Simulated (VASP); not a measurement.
# ZrSe2 in VASP: single point with PBE+D3(BJ)

Aim: the single point of ZrSe2 with PBE+D3(BJ).

Everything below comes from runs of VASP 6.6.1. Logs are shortened: lines on timing, memory, paths and dates and some standing lists are left out, and cuts for length are marked.

## (1) The cell of the first run

The cell holds a slab with vacuum, 9 atoms: a = 6.738 Å, b = 6.738 Å, c = 24.220 Å, α = 90.00°, β = 90.00°, γ = 120.00°.

## (2) Single point, PBE+D3(BJ)

Contents of INCAR:

```
SYSTEM = ZrSe2
ALGO = Normal
DIPOL = 0.5 0.5 0.378
EDIFF = 1E-6
ENCUT = 400
GGA = PE
GGA_COMPAT = .False.
IDIPOL = 3
ISIF = 2
ISMEAR = 0
IVDW = 12
LASPH = .True.
LCHARG = .False.
LDIPOL = .True.
LREAL = .False.
LWAVE = .False.
NBANDS = 46
NELM = 120
NELMDL = -8
PREC = Accurate
SIGMA = 0.04
```

Contents of KPOINTS:

```
k-points
0
Gamma
  6 6 1
  0 0 0
```

Contents of POSCAR:

```
ZrSe2
1.0
    0.0000000297      6.7375842225      0.0000000000
   -5.8349191117     -3.3687920855      0.0000000000
    0.0000000000      0.0000000000     24.2200000000
Se Zr
6 3
Direct
    0.6666670000      0.6666670000      0.3152817268
    0.3325286361      0.9979547171      0.3152790443
    1.0013082560      0.3326929024      0.3152836551
    0.3347516282      0.3320462741      0.4414858162
    0.9984482457      0.6644985078      0.4414603913
    0.6671474147      1.0007492029      0.4414264767
    0.3334539332      0.6657550612      0.3790355357
    0.0001215254     -0.0008919730      0.3788659276
    0.6667647183      0.3324127267      0.3777105975
```

Potentials or basis: VASP PAW PBE potentials, release 64 (Se, Zr_sv).

Started as:

```
$ cat potpaw_PBE.64/Se/POTCAR potpaw_PBE.64/Zr_sv/POTCAR > POTCAR
$ mpirun -np 1 vasp_std > vasp.out
```

OUTCAR:

```text
SYSTEM = ZrSe2
   EDIFF = 1E-6
   ENCUT = 400
   GGA = PE
   ISIF = 2
   ISMEAR = 0
   IVDW = 12
   LASPH = .True.
   LREAL = .False.
   NELM = 120
   NELMDL = -8
   PREC = Accurate
 IVDW          = 12

 ion  position               nearest neighbor table
   1  0.667  0.667  0.315-   9 2.71   8 2.72   7 2.72
   2  0.333  0.998  0.315-   9 2.71   8 2.72   7 2.72
   3  0.001  0.333  0.315-   9 2.71   8 2.72   7 2.72
   4  0.335  0.332  0.441-   8 2.71   7 2.71   9 2.72
   5  0.998  0.664  0.441-   8 2.71   7 2.71   9 2.72
   6  0.667  0.001  0.441-   8 2.71   7 2.71   9 2.72
   7  0.333  0.666  0.379-   6 2.71   5 2.71   4 2.71   3 2.72   2 2.72   1 2.72   8 3.89   8 3.89
                             9 3.89   9 3.89   8 3.89   9 3.89
   8  0.000  0.999  0.379-   6 2.71   5 2.71   4 2.71   1 2.72   3 2.72   2 2.72   7 3.89   9 3.89
                             7 3.89   9 3.89   7 3.89   9 3.89
   9  0.667  0.332  0.378-   1 2.71   2 2.71   3 2.71   6 2.72   5 2.72   4 2.72   8 3.89   7 3.89
                             8 3.89   7 3.89   7 3.89   8 3.89

  LATTYP: Found a hexagonal cell.
 ALAT       =     6.7375842225
 C/A-ratio  =     3.5947602583

  Lattice vectors:

 A1 = (   0.0000000297,   6.7375842225,   0.0000000000)
 A2 = (  -5.8349191117,  -3.3687920855,   0.0000000000)
 A3 = (   0.0000000000,   0.0000000000,  24.2200000000)

Analysis of symmetry for initial positions (statically):
=====================================================================
 Subroutine PRICEL returns:
 Original cell was already a primitive cell.

 Routine SETGRP: Setting up the symmetry group for a
 hexagonal supercell.

 Subroutine GETGRP returns: Found  1 space group operations
 (whereof  1 operations were pure point group operations)
 out of a pool of 24 trial point group operations.

The static configuration has the point symmetry C_1 .

Analysis of symmetry for dynamics (positions and initial velocities):
=====================================================================
 Subroutine PRICEL returns:
 Original cell was already a primitive cell.

 Routine SETGRP: Setting up the symmetry group for a
 hexagonal supercell.

 Subroutine GETGRP returns: Found  1 space group operations
 (whereof  1 operations were pure point group operations)
 out of a pool of 24 trial point group operations.

The dynamic configuration has the point symmetry C_1 .

[... 118 lines left out ...]
   NELECT =      72.0000    total number of electrons
   NUPDOWN=      -1.0000    fix difference up-down
   EMIN   =  10.00;   EMAX   =-10.00  energy-range for DOS
   EFERMI =   0.00;   METHOD = LEGACY
   ISMEAR =     0;   SIGMA  =   0.04  broadening in eV -4-tet -1-fermi 0-gaus
   EFERMI_NEDOS =   21; number of points for ismear=-14 and -15
   IALGO  =     38    algorithm
   IMIX   =      4    mixing-type and parameters
     AMIX     =   0.40;   BMIX     =  1.00
     AMIX_MAG =   1.60;   BMIX_MAG =  1.00
  volume/ion in A,a.u.               =     105.80       713.95
  Fermi-wavevector in a.u.,A,eV,Ry     =   0.692279  1.308218  6.520598  0.479250
  Thomas-Fermi vector in A             =   1.774167
   LORBIT       =      0    0 simple, 1 ext, 2 COOP (PROOUT), +10 PAW based schemes
   GGA     = PE    functional components
   LHFCALC =     F    Hartree Fock is set to
   AEXX    =    0.0000 exact exchange contribution
   IVDW    =    12    specifies the selected vdW correction
   LEPSILON=     F    determine dielectric tensor
   LRPA    =     F    only Hartree local field effects (RPA)
 non-spin polarized calculation
 Gauss-broadening in eV      SIGMA  =   0.04
  energy-cutoff  :      400.00
  volume of cell :      952.17
 maximum number of plane-waves:     17338
 NGX is ok and might be reduce to    48
   NGX = 21   NGY = 21   NGZ = 79

 number of electron      72.0000005 magnetization

 dipolmoment           0.000000      0.000000     -0.004176 electrons x Angstroem

 Free energy of the ion-electron system (eV)
  ---------------------------------------------------
  ext. energy  EPLUGINS =         0.00000000
  ---------------------------------------------------
  free energy    TOTEN  =       -58.68147393 eV

  energy without entropy =      -58.68147393  energy(sigma->0) =      -58.68147393

 E-fermi :  -3.1985     XC(G=0):  -2.7607

 val. band max:       -3.4204290086   @ k =   0.0000   0.0000   0.0000
 cond. band min:      -2.6210171921   @ k =   0.5000   0.5000   0.0000
 fundamental gap:      0.7994118165
 Fermi energy:        -3.1985016464

 k-point     1 :       0.0000    0.0000    0.0000
  band No.  band energies     occupation
      1     -52.8630      2.00000
      2     -52.8545      2.00000
      3     -52.8481      2.00000
      4     -30.8860      2.00000
      5     -30.8859      2.00000
      6     -30.8840      2.00000
[... 969 lines left out ...]
     45      -0.7019      0.00000
     46       0.8122      0.00000

------------------------ aborting loop because EDIFF is reached ----------------------------------------

 vacuum level on the upper side and lower side of the slab       (xc-potential included)        -0.102        -0.082

 Edisp (eV)   -2.30914

 E8    (eV) :    -1.1085

  FORCE on cell =-STRESS in cart. coord.  units (eV):
  Direction    XX          YY          ZZ          XY          YZ          ZX
  --------------------------------------------------------------------------------------
  -------------------------------------------------------------------------------------
  Total      -5.92348    -5.92886     0.33235    -0.00032     0.00870    -0.00100
  in kB      -9.96723    -9.97627     0.55924    -0.00053     0.01463    -0.00169
  external pressure =       -6.46 kB  Pullay stress =        0.00 kB

 VOLUME and BASIS-vectors are now :
 -----------------------------------------------------------------------------
  energy-cutoff  :      400.00
  volume of cell :      952.17
      direct lattice vectors                 reciprocal lattice vectors
     0.000000030  6.737584222  0.000000000    -0.085690990  0.148421151  0.000000000
    -5.834919112 -3.368792085  0.000000000    -0.171381982  0.000000001  0.000000000
     0.000000000  0.000000000 24.220000000     0.000000000  0.000000000  0.041288192

 POSITION                                       TOTAL-FORCE (eV/Angst)
 -----------------------------------------------------------------------------------
     -3.88995      2.24586      7.63612        -0.002396     -0.004210     -0.027192
     -5.82299     -1.12146      7.63606         0.001503     -0.001242     -0.026945
     -1.94124     -1.11196      7.63617         0.001213      0.001985     -0.027390
     -1.93746      1.13682     10.69279        -0.009681     -0.024614      0.071241
     -3.87730      4.48857     10.69217        -0.016144      0.021758      0.074972
     -0.00437      4.49244     10.69135         0.025634      0.005208      0.080366
     -3.88463      0.00388      9.18024         0.001807     -0.000167     -0.049053
     -5.82971     -3.36497      9.17613        -0.000407      0.002113     -0.054541
     -1.93960      3.37255      9.14815        -0.001529     -0.000831     -0.041458
 -----------------------------------------------------------------------------------
    total drift:                               -0.000445     -0.000352      0.000233

  FREE ENERGIE OF THE ION-ELECTRON SYSTEM (eV)
  ---------------------------------------------------
  free  energy   TOTEN  =       -60.9906105506 eV

  energy  without entropy=      -60.9906105506  energy(sigma->0) =      -60.99061055

 vacuum level on the upper side and lower side of the slab         2.311         2.330
```

stdout:

```text
POSCAR found type information on POSCAR SeZr
 POSCAR found :  2 types and       9 ions
 scaLAPACK will be used
 LDA part: xc-table for (Slater+PW92), standard interpolation
 POSCAR, INCAR and KPOINTS ok, starting setup
 FFT: planning ... GRIDC
 FFT: planning ... GRID_SOFT
 FFT: planning ... GRID
 WAVECAR not read
 entering main loop
```

Wall time 30 min (1 thread of Intel Xeon 8259CL, shared host); peak memory 1 GiB.

Results:

```yaml
Free_energy: -60.9906 eV
Largest_force: 0.085 eV/Å
Band_gap_on_the_k_mesh: 0.80 eV
Dispersion_energy_per_atom: -0.257 eV
```

Forces in eV/Å, atoms in the order of the input:
```
Se  -0.002 -0.004 -0.027
Se   0.002 -0.001 -0.027
Se   0.001  0.002 -0.027
Se  -0.010 -0.025  0.071
Se  -0.016  0.022  0.075
Se   0.026  0.005  0.080
Zr   0.002  0.000 -0.049
Zr   0.000  0.002 -0.055
Zr  -0.002 -0.001 -0.041
```

Levels at points of the mesh, in eV from the valence-band top:
```tsv
k point	band 34	band 35	band 36	band 37	band 38	band 39
(0.00, 0.00, 0.00)	-0.80	0.00	0.00	1.18	1.18	1.75
(0.50, 0.00, 0.00)	-1.05	-0.54	-0.54	0.80	1.55	1.55
(0.00, 0.50, 0.00)	-1.05	-0.54	-0.54	0.80	1.55	1.55
(0.50, 0.50, 0.00)	-1.05	-0.54	-0.54	0.80	1.55	1.55
```

Caveat: semilocal functionals underestimate gaps, and a narrow one can read as zero.
